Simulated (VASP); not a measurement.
Input of a VASP 6.6.1 run:

INCAR

```
ALGO     = Normal         # electronic algorithm
EDIFF    = 1E-7           # SCF threshold, eV
EDIFFG   = -0.02          # ionic threshold
ENCUT    = 500            # plane-wave cutoff, eV
GGA      = RE             # functional
GGA_COMPAT= F            
IBRION   = 2              # ionic algorithm
ISIF     = 3              # what is computed and relaxed
ISMEAR   = -1             # smearing method
IVDW     = 12             # dispersion correction
LASPH    = T              # aspherical terms in the spheres
LCHARG   = F              # write CHGCAR
LREAL    = F              # projectors in reciprocal space
LWAVE    = F              # write WAVECAR
NELM     = 120            # most SCF steps
NELMIN   = 4            
NSW      = 80             # ionic steps
PREC     = Accurate       # precision mode
SIGMA    = 0.05           # smearing width, eV
```

File KPOINTS:

```
k-points
0
Gamma
  8 8 8
```

File POSCAR:

```
AgBr
1.0
    0.0000000000      2.8701500000      2.8701500000
    2.8701500000      0.0000000000      2.8701500000
    2.8701500000      2.8701500000      0.0000000000
Ag Br
1 1
Direct
    0.0000000000      0.0000000000      0.0000000000
    0.5000000000      0.5000000000      0.5000000000
```

Potentials or basis: VASP PAW PBE potentials, release 64 (Ag, Br).

Run with:

```console
$ cat potpaw_PBE.64/Ag/POTCAR potpaw_PBE.64/Br/POTCAR > POTCAR
$ mpirun -np 1 vasp_std > vasp.out
```

Q: Estimate the space group after relaxing (to 0.1 Å).

A: Fm-3m (No. 225).

Q: What does it give for the relaxed volume?

A: 23.29 Å³/atom.

Q: Estimate the relaxed cell.

A: a = 4.039 Å, b = 4.039 Å, c = 4.039 Å, α = 60.00°, β = 60.00°, γ = 60.00°.

Final structure:
```
Ag Br
1.0
     0.00000    2.85570    2.85570
     2.85570    0.00000    2.85570
     2.85570    2.85570    0.00000
Ag Br
1 1
Direct
  0.00000 0.00000 0.00000
  0.50000 0.50000 0.50000
```

Caveat: the PAW data sets were made with another functional, which shifts forces and pressure a little.

Cost: the revPBE+D3(BJ) cell relaxation behind this (2 atoms in its input) took 27 s (wall time) on one MPI rank of Intel Xeon Platinum 8375C (Ice Lake). The host was shared, so the time is rough.
